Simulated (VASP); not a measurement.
Write the native input for VASP 6.6.1 that does the following.

```yaml
Task: single point
Functional: PBE
Potentials_or_basis: VASP PAW PBE potentials, release 64 (Pa, Te)
Cutoff: 520 eV
k_mesh: 8 × 8 × 8
Occupations: gaussian, width 0.05 eV
Spin: collinear spin
Starting_moments: "[1.72, 0.0] μB"
Hubbard_terms: Pa f U = 3.0 eV
Dipole_correction: no
Further_INCAR_settings: ALGO = Normal; EDIFF = 1e-07; NBANDS = 20
```

The structure of PaTe lies in POSCAR:

```
PaTe
1.0
    3.8491335084      0.0000000000      0.0000000000
    0.0000000000      3.8491335084      0.0000000000
    0.0000000000      0.0000000000      3.8491335084
Pa Te
1 1
Direct
    0.0000000000      0.0000000000      0.0000000000
    0.5000000000      0.5000000000      0.5000000000
```

One way to write it, as run:

INCAR

```
PREC     = Accurate       # precision mode
ENCUT    = 520            # plane-wave cutoff, eV
EDIFF    = 1E-7           # SCF threshold, eV
ISMEAR   = 0              # smearing method
SIGMA    = 0.05           # smearing width, eV
LREAL    = False          # projectors in reciprocal space
LASPH    = True           # aspherical terms in the spheres
NELM     = 150            # most SCF steps
ALGO     = Normal         # electronic algorithm
ISIF     = 2              # what is computed and relaxed
LWAVE    = False          # write WAVECAR
LCHARG   = False          # write CHGCAR
ISPIN    = 2              # spin polarisation
MAGMOM   = 1.72 0         # initial moments
LORBIT   = 11             # projections on sites
LMAXMIX  = 6              # l up to which the mixer works
LDAU     = True           # DFT+U
LDAUTYPE = 2            
LDAUL    = 3 -1           # shell
LDAUU    = 3 0            # U, eV
LDAUJ    = 0 0          
LDAUPRINT= 1            
GGA      = PE             # functional
NBANDS   = 20             # bands
```

KPOINTS

```
regular mesh
0
Gamma
  8 8 8
```

Potentials or basis: VASP PAW PBE potentials, release 64 (Pa, Te).

Run with:

```bash
$ cat potpaw_PBE.64/Pa/POTCAR potpaw_PBE.64/Te/POTCAR > POTCAR
$ mpirun -np 1 vasp_std > vasp.out
```

It gave:

```yaml
Pressure: -4.8 GPa
Net_moment: 1.41 μB per cell
Site_moments: Pa +1.21; Te -0.04 μB
Valence_electrons_inside_the_program's_atomic_spheres: Pa 10.41; Te 3.43
```

Caveat: the cell stands under tension; the U is typed as a test and isn't derived for this compound.

Run time: 95 s on 1 thread of Intel(R) Xeon(R) Platinum 8375C CPU @ 2.90GHz (Ice Lake), on a shared host, peak memory 0.24 GiB.
